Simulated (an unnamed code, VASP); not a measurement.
## One calculation of Ni, two programs

File INCAR:

```
PREC = Accurate
ENCUT = 600
EDIFF = 1E-6
ISMEAR = 0
SIGMA = 0.1
LREAL = False
LASPH = True
NELM = 150
ALGO = Fast
ISIF = 3
LWAVE = False
LCHARG = False
ISPIN = 2
MAGMOM = 0.83
LORBIT = 11
LMAXMIX = 4
GGA = PE
IBRION = 2
NSW = 80
EDIFFG = -0.05
```

Contents of KPOINTS:

```
regular mesh
0
Gamma
  10 10 10
```

File POSCAR:

```
Ni
1.0
   -1.5388234271      1.5385510785      2.1685840146
    1.5388234271     -1.5385510785      2.1685840146
    1.5388234271      1.5385510785     -2.1685840146
Ni
1
Direct
    0.5000000000      0.5000000000      0.0000000000
```

Input for the unnamed code:

```yaml
crystal:
  lattice:
    - [-1.5388234271, 1.5385510785, 2.1685840146]
    - [1.5388234271, -1.5385510785, 2.1685840146]
    - [1.5388234271, 1.5385510785, -2.1685840146]
  atoms:
    - { symbol: Ni, position: [0.5, 0.5, 0.0], spin: 0.83 }
basis:
  ecutwfc: 420
kpoints:
  mp_grid: { grid: [10, 10, 10] }
hamiltonian:
  xc: pbe
scf:
  occupations: { method: gaussian, width: 0.1 }
output:
  forces: true
  stress: true
  eigenvalues: true
  populations: true
magnetization:
  spin_polarized: true
relax:
  adjacent_minimum: "off"
  f_tol: 0.05
  max_steps: 60
  cell: { stress_tol: 0.5 }
```

Alike in both runs: task relaxation of cell and atoms; functional PBE; k mesh 10 × 10 × 10; occupations gaussian, width 0.1 eV; collinear spin.

```csv
,VASP,unnamed code
version,VASP 6.6.1,unnamed code
potentials or method,"VASP PAW PBE potentials, release 64 (Ni), cutoff 600 eV","scalar-relativistic, plane waves, PAW"
valence electrons in the cell,10,18
```

```tsv
	VASP	unnamed code	unnamed code less VASP
gap on the k mesh at the Fermi level, each at its own relaxed structure (eV)	none	none	-
net moment per atom (μB)	0.72	0.73	+0.012
size of the moment on the site where the two differ most (μB)	0.73	0.77	+0.039
relaxed volume (Å³/atom)	10.90	10.92	+0.023
relaxed length of the cell vector where the two differ most in proportion (Å)	2.488	2.490	+0.0023
```

Site moments also hang on the region over which each program counts them. A gap of «none» marks a metal or a gap that the smearing closes. VASP's potentials hold 10 valence electrons a cell and the unnamed code's 18, so a difference there can come from the potentials and not from the codes.

Noted on VASP's run: the volume moved by over 15 %.
